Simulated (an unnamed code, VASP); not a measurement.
# Hg: VASP beside the unnamed code

Contents of INCAR:

```
ALGO = Normal
EDIFF = 1E-6
EDIFFG = -0.01
ENCUT = 600
IBRION = 2
ISIF = 3
ISMEAR = -1
LASPH = T
LCHARG = F
LREAL = F
LWAVE = F
NELM = 80
NSW = 80
PREC = Accurate
SIGMA = 0.1
```

KPOINTS

```
k-points
0
Gamma
  12 12 12
```

POSCAR

```
Hg
1.0
   -1.7934065524      1.7934065524      1.7934065524
    1.7934065524     -1.7934065524      1.7934065524
    1.7934065524      1.7934065524     -1.7934065524
Hg
1
Direct
    0.0000000000      0.0000000000      0.0000000000
```

Input for the unnamed code:

```yaml
crystal:
  lattice:
    - [-1.7934065524, 1.7934065524, 1.7934065524]
    - [1.7934065524, -1.7934065524, 1.7934065524]
    - [1.7934065524, 1.7934065524, -1.7934065524]
  atoms:
    - { symbol: Hg, position: [0.0, 0.0, 0.0] }
hamiltonian:
  xc: lda
  pseudopotentials:
    kind: paw
    paw:
      Hg: "pseudopotentials/Hg.paw"
basis:
  ecutwfc: 420
  fft_grid_basis: typed
kpoints:
  mp_grid: { grid: [12, 12, 12], shift: [0, 0, 0] }
magnetization:
  spin_polarized: false
scf:
  occupations: { method: fermi_dirac, width: 0.1 }
relax:
  max_steps: 60
  f_tol: 0.01
  cell: {}
output:
  write_density: true
  write_potential: true
  elf: true
  volumetric_format: npy
```

Alike in both runs: task relaxation of cell and atoms; functional LDA; k mesh 12 × 12 × 12; occupations fermi-dirac, width 0.1 eV; no spin polarisation.

|  | VASP | unnamed code |
| --- | --- | --- |
| version | VASP 6.6.1 | unnamed code |
| potentials or method | VASP PAW LDA potentials, release 64 (Hg) | plane waves (420 eV) with PAW, scalar-relativistic |
| plane-wave cutoff (eV) | 600 | 420 |
| valence electrons in the cell | 12 | 20 |

The unnamed code gave:

- relaxed volume (Å³/atom): 22.45
- relaxed length of the cell vector where the two differ most in proportion (Å): 3.078

Task: Which values does VASP return?

Result: Relaxed volume (Å³/atom): 22.77; relaxed length of the cell vector where the two differ most in proportion (Å): 3.093.

The unnamed code warns that its potentials were made for another functional, while VASP's fit it. LDA's correlation is that of Perdew and Zunger in VASP and of Perdew and Wang (1992) in the unnamed code. VASP's potentials hold 12 valence electrons a cell and the unnamed code's 20, so a difference there can come from the potentials and not from the codes.

Spin-orbit coupling is off throughout.

Run times:

- unnamed code: 3.2 s of wall time on 2 threads of an Arm Neoverse V2.

Each time is that of a single run on a shared host, so it is rough. The unnamed code's time covers its whole relaxation, of 4 steps. The unnamed code was a development build.
